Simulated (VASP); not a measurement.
A run of VASP 6.6.1:

The input INCAR:

```
ALGO     = Normal         # electronic algorithm
EDIFF    = 1E-6           # SCF threshold, eV
ENCUT    = 600            # plane-wave cutoff, eV
GGA      = PS             # functional
GGA_COMPAT= F            
ISIF     = 2              # what is computed and relaxed
ISMEAR   = 0              # smearing method
LASPH    = T              # aspherical terms in the spheres
LCHARG   = F              # write CHGCAR
LREAL    = F              # projectors in reciprocal space
LWAVE    = F              # write WAVECAR
NBANDS   = 11             # bands
NELM     = 120            # most SCF steps
PREC     = Accurate       # precision mode
SIGMA    = 0.01           # smearing width, eV
```

File KPOINTS:

```
k-points
0
Gamma
  6 6 6
```

File POSCAR:

```
MgSe
1.0
    0.0000000000      2.9388459905      3.0100351337
    2.9388459905      0.0000000000      3.0100351337
    2.9388459905      2.9388459905      0.0000000000
Mg Se
1 1
Direct
    0.0000000000      0.0000000000      0.0000000000
    0.2500000000      0.2500000000      0.2500000000
```

Potentials or basis: VASP PAW PBE potentials, release 64 (Mg, Se).

Command:

```bash
$ cat potpaw_PBE.64/Mg/POTCAR potpaw_PBE.64/Se/POTCAR > POTCAR
$ mpirun -np 1 vasp_std > vasp.out
```

Hardware: 1 thread of Intel(R) Xeon(R) Platinum 8488C (Sapphire Rapids) (shared host).

Problem. How long does it take, and how much memory?

Solution. Run time: 19 s on 1 thread of Intel(R) Xeon(R) Platinum 8488C (Sapphire Rapids) (shared host), peak memory 0.21 GiB. Counts: scf iterations 12, k points 30.
